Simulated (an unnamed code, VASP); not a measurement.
Two plane-wave programs on HfO2

```
Hf O
1.0
     3.60430    0.00000    0.00000
     0.00000    3.60430    0.00000
     0.23688    0.00000    5.26397
Hf O
2 4
Cartesian
  1.9899 1.8022 2.6367
  -0.0693 0.0000 -0.0047
  0.1720 1.8022 3.6478
  1.9854 0.0000 4.2482
  1.8910 0.0000 1.6250
  0.0296 1.8022 1.0070
```

Change from the starting cell: shear of c along a, cell held, atoms relaxed: +4.5 %.

Alike in both runs: functional PBE; k mesh 6 × 6 × 4; occupations gaussian, width 0.02 eV; no spin polarisation.

The unnamed code relaxed the structure, and its values are those at the end. VASP's run is a single point on that final structure, the one shown.

```csv
,VASP,unnamed code
version,VASP 6.6.1,unnamed code
potentials or method,"VASP PAW PBE potentials, release 64 (Hf_pv, O)","scalar-relativistic, plane waves, PAW"
plane-wave cutoff (eV),520,420
valence electrons in the cell,44,76
```

```tsv
	VASP	unnamed code	unnamed code less VASP
gap on the k mesh at the Fermi level (eV)	4.70	4.74	+0.033
least direct gap on the mesh (eV)	4.76	4.79	+0.026
pressure (GPa)	-2.3	0.9	+3.14
rms of the force components (eV/Å)	0.026	0.000	-0.0258
```

With one functional, cell and mesh, what is left measures potentials, basis and numerics. VASP's potentials hold 44 valence electrons a cell and the unnamed code's 76, so a difference there can come from the potentials and not from the codes. The unnamed code's warnings: stress scf threshold loose.

Spin-orbit coupling is off throughout.

Run times:

- unnamed code: 56 s of wall time on 1 thread of an Arm Neoverse V2, started by `dft run input.yaml --threads 1 --pin off --max-ram 2560MiB --backend cpu --events-out ev --progress --plain --runs-dir out`.

Each time is that of a single run on a host shared with other jobs, which can slow it. The unnamed code's time covers its whole relaxation, of 6 steps. The unnamed code was a development build.
